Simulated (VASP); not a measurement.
The system is Fe.

```xyz
2
Lattice="0.0000 1.8210 1.8210 1.8210 0.0000 1.8210 3.6420 3.6420 0.0000" Properties=species:S:1:pos:R:3 pbc="T T T"
Fe    0.0000    0.0000    0.0000
Fe    1.8210    1.8210    0.0000
```

This isn't the form of Fe at room conditions, which is bcc.

Base run:

* Program: VASP 6.6.1
* Functional: r2SCAN
* Potentials or basis: VASP PAW PBE potentials, release 64 (Fe)
* Cutoff: 660 eV
* k mesh: 14 × 14 × 7
* Occupations: fermi-dirac, width 0.05 eV
* Spin: collinear spin, antiferromagnetic start
* Starting moments: [4.0, -4.0] μB

Its results: band gap on the k mesh zero (filled and empty bands overlap); pressure -4.6 GPa.

Q: The run is repeated on the same cell with these changes: spin from collinear spin, antiferromagnetic start to no spin polarisation; further incar settings from ALGO = Normal; EDIFF = 1e-06; NBANDS = 19 to ALGO = Normal; EDIFF = 1e-06; NBANDS = 15. What comes out?

A: Band gap on the k mesh zero (bands 8 and 9 overlap by 1.36 eV); pressure -39.0 GPa.

Caveats: the cell stands under tension; the PAW data sets were made with another functional, which shifts forces and pressure a little; the antiferromagnetic order is the one typed at the start, and another may lie lower (at least some runs).

Of two timed runs behind this (r2SCAN single point; inputs of 2 atoms), the shorter needed 6.4 min of wall time and the longer 17 min, on one MPI rank of virtual AMD Turin. Launch command: `mpirun -np 1 vasp_std > vasp.out`. The hosts were shared with other jobs, which can slow a run.
